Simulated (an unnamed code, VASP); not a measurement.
**Two plane-wave programs on BiW**

```
W Bi
1.0
     4.62621    0.00000    0.00000
    -2.31310    4.00641    0.00000
     0.00000    0.00000    5.15283
W Bi
2 2
Direct
  0.00000 0.00000 0.00000
  0.00000 0.00000 0.50000
  0.33333 0.66667 0.25000
  0.66667 0.33333 0.75000
```

Alike in both runs: task single point; functional r2SCAN; k mesh 10 × 10 × 6; occupations gaussian, width 0.05 eV; no spin polarisation.

```csv
,VASP,unnamed code
version,VASP 6.6.1,unnamed code
potentials or method,"VASP PAW PBE potentials, release 64 (W_sv, Bi_d)","scalar-relativistic, plane waves, PAW"
plane-wave cutoff (eV),520,500
valence electrons in the cell,58,58
```

The unnamed code gave:

```
gap on the k mesh at the Fermi level (eV)                     : none
pressure (GPa)                                                : -2.5
traceless stress, the component that is largest in VASP (GPa) : -0.45
```

Q: Estimate VASP's values.

A: gap on the k mesh at the Fermi level (eV): none; pressure (GPa): -2.2; traceless stress, the component that is largest in VASP (GPa): -0.35.

VASP's potentials were made for PBE, not for r2SCAN. A gap of «none» marks a metal or a gap that the smearing closes.

Neither program's run includes spin-orbit coupling.

Time and hardware:

|  | VASP | unnamed code |
| --- | --- | --- |
| wall time | not given | 16 s |
| run on | 1 core | 2 threads |
| processor | Intel Xeon 6975P-C (Granite Rapids) | Arm Neoverse V2 |
| launch command | `mpirun -np 1 vasp_std > vasp.out` | `dft run input.yaml --threads 2 --pin off --max-ram 2662MiB --backend cpu --events-out ev --progress --plain --runs-dir out` |

Each time is that of a single run on a host shared with other jobs, which can slow it. A time includes anything else that the run computed. The unnamed code was a development build.
